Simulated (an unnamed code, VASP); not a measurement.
## Na2S: VASP beside the unnamed code

The input INCAR:

```
SYSTEM = Na2S
ALGO = Normal ; EDIFF = 1E-7
EDIFFG = -0.01 ; ENCUT = 500
GGA = PS ; GGA_COMPAT = .FALSE.
IBRION = 2 ; ISIF = 3
ISMEAR = -1 ; LASPH = .TRUE.
LCHARG = .FALSE. ; LREAL = .FALSE.
LWAVE = .FALSE. ; NELM = 120
NELMIN = 4 ; NSW = 80
PREC = Accurate ; SIGMA = 0.02
```

Contents of KPOINTS:

```
k-points
0
G
  8 8 8
  0 0 0
```

File POSCAR:

```
Na2S
1.0
    0.0000000000      3.2735000000      3.2735000000
    3.2735000000      0.0000000000      3.2735000000
    3.2735000000      3.2735000000      0.0000000000
Na S
2 1
Direct
    0.2500000000      0.2500000000      0.2500000000
    0.7500000000      0.7500000000      0.7500000000
    0.0000000000      0.0000000000      0.0000000000
```

Input for the unnamed code:

```yaml
crystal:
  lattice:
    - [0.0, 3.2735, 3.2735]
    - [3.2735, 0.0, 3.2735]
    - [3.2735, 3.2735, 0.0]
  atoms:
    - { symbol: Na, position: [0.25, 0.25, 0.25] }
    - { symbol: Na, position: [0.75, 0.75, 0.75] }
    - { symbol: S, position: [0.0, 0.0, 0.0] }
  symmetry: { tolerance: 0.0003 }
hamiltonian:
  xc: pbesol
  pseudopotentials: { kind: paw, paw: { folder: soft_1 } }
basis:
  ecutwfc: 420
magnetization:
  spin_polarized: false
scf:
  occupations: { method: fermi_dirac, width: 0.02 }
kpoints:
  mp_grid: { grid: [8, 8, 8], shift: [0, 0, 0] }
output:
  forces: true
  stress: true
  eigenvalues: true
relax:
  max_steps: 60
  cell: {}
```

Alike in both runs: task relaxation of cell and atoms; functional PBEsol; k mesh 8 × 8 × 8; occupations fermi-dirac, width 0.02 eV; no spin polarisation.

|  | VASP | unnamed code |
| --- | --- | --- |
| version | VASP 6.6.1 | unnamed code |
| potentials or method | VASP PAW PBE potentials, release 64 (Na_pv, S) | PAW plane waves |
| plane-wave cutoff (eV) | 500 | 420 |
| valence electrons in the cell | 20 | 24 |

VASP gave:

| Quantity | Value |
| --- | --- |
| gap on the k mesh at the Fermi level, each at its own relaxed structure (eV) | 2.42 |
| relaxed volume (Å³/atom) | 22.93 |
| relaxed length of the cell vector where the two differ most in proportion (Å) | 4.599 |

**Question.** What did the unnamed code give for the same quantities?

**Answer.** gap on the k mesh at the Fermi level, each at its own relaxed structure (eV): 2.43; relaxed volume (Å³/atom): 22.90; relaxed length of the cell vector where the two differ most in proportion (Å): 4.597.

VASP's potentials were made for PBE, not for PBEsol, and the unnamed code warns of the same on its side. VASP's potentials hold 20 valence electrons a cell and the unnamed code's 24, so a difference there can come from the potentials and not from the codes.

Cost of the runs:

|  | VASP | unnamed code |
| --- | --- | --- |
| wall time | not given | 4.9 s |
| run on | 1 core | 2 threads |
| processor | AMD EPYC 9755 | Arm Neoverse V1 |
| launch command | `mpirun -np 1 vasp_std > vasp.out` | `dft run input.yaml --threads 2 --pin off --max-ram 5632MiB --backend cpu --events-out ev --progress --plain --runs-dir out` |

Each run was timed once on a shared host, so it is rough. The unnamed code's time covers its whole relaxation, of 4 steps. The unnamed code was a development build. These times show the scale of the cost.
